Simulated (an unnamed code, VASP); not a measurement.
## Two plane-wave programs on Pb

```
CELL_PARAMETERS angstrom
0.00000 3.43900 3.43900
3.43900 0.00000 3.43900
3.43900 3.43900 0.00000
ATOMIC_POSITIONS crystal
Pb 0.25000 0.25000 0.25000
Pb 0.00000 0.00000 0.00000
```

Alike in both runs: functional PBEsol-based screened hybrid with a share of 0.25 of exact exchange and HFSCREEN = 0.207; k mesh 4 × 4 × 4; occupations fermi-dirac, width 0.05 eV; no spin polarisation.

|  | VASP | unnamed code |
| --- | --- | --- |
| version | VASP 6.6.1 | unnamed code |
| potentials or method | VASP PAW PBE potentials, release 64 (Pb_d) | unnamed-code PAW |
| plane-wave cutoff (eV) | 520 | 420 |
| valence electrons in the cell | 28 | 28 |
| task | single point | band structure |

|  | VASP | unnamed code | unnamed code less VASP |
| --- | --- | --- | --- |
| gap on the k mesh at the Fermi level (eV) | none | none | - |
| pressure (GPa) | 0.3 | 0.4 | +0.05 |

VASP's potentials were made for PBE, not for PBEsol-based screened hybrid. A gap of «none» marks a metal or a gap that the smearing closes.

The k mesh is coarse, so the values compare programs but aren't converged. Spin-orbit coupling is off throughout.

How long it took:

|  | VASP | unnamed code |
| --- | --- | --- |
| wall time | not given | 31 s |
| run on | 1 core | 2 threads |
| processor | virtual AMD Turin | AMD EPYC 7R13 (Zen 3) |
| GPUs | none | 1 NVIDIA H100 GPU |
| launch command | `mpirun -np 1 vasp_std > vasp.out` | not recorded |

Each run was timed once on a host shared with other jobs, which can slow it. A run may also have computed things that aren't shown. The unnamed code was a development build.
